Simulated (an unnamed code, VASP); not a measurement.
Two plane-wave programs on CdS

```xyz
2
Lattice="0.0000 2.9165 2.9165 2.9165 0.0000 2.9165 2.9165 2.9165 0.0000" Properties=species:S:1:pos:R:3 pbc="T T T"
Cd    0.0000    0.0000    0.0000
S     4.3748    4.3748    4.3748
```

Alike in both runs: task relaxation of cell and atoms; functional r2SCAN; k mesh 12 × 12 × 12; occupations fermi-dirac, width 0.1 eV; no spin polarisation.

|  | VASP | unnamed code |
| --- | --- | --- |
| version | VASP 6.6.1 | unnamed code |
| potentials or method | VASP PAW PBE potentials, release 64 (Cd, S) | PAW with the unnamed code's default frozen-core files, scalar-relativistic |
| plane-wave cutoff (eV) | 600 | 500 |
| valence electrons in the cell | 18 | 26 |

The unnamed code gave:

* relaxed volume (Å³/atom): 25.39
* relaxed length of the cell vector where the two differ most in proportion (Å): 4.157

Problem. Which values does VASP return?

Solution. Relaxed volume (Å³/atom): 25.49; relaxed length of the cell vector where the two differ most in proportion (Å): 4.162.

VASP's potentials were made for PBE, not for r2SCAN. VASP's potentials hold 18 valence electrons a cell and the unnamed code's 26, so a difference there can come from the potentials and not from the codes.

Cost of the runs:

- unnamed code: 21 s of wall time on 1 thread of an Intel Xeon 6975P-C (Granite Rapids), started by `dft run input.yaml --threads 1 --pin off --max-ram 3072MiB --backend cpu --events-out ev --progress --plain --runs-dir out`.

Each time is that of a single run on a host shared with other jobs, which can slow it. The unnamed code's time covers its whole relaxation, of 3 steps. The unnamed code was a development build. These times show the scale of the cost.
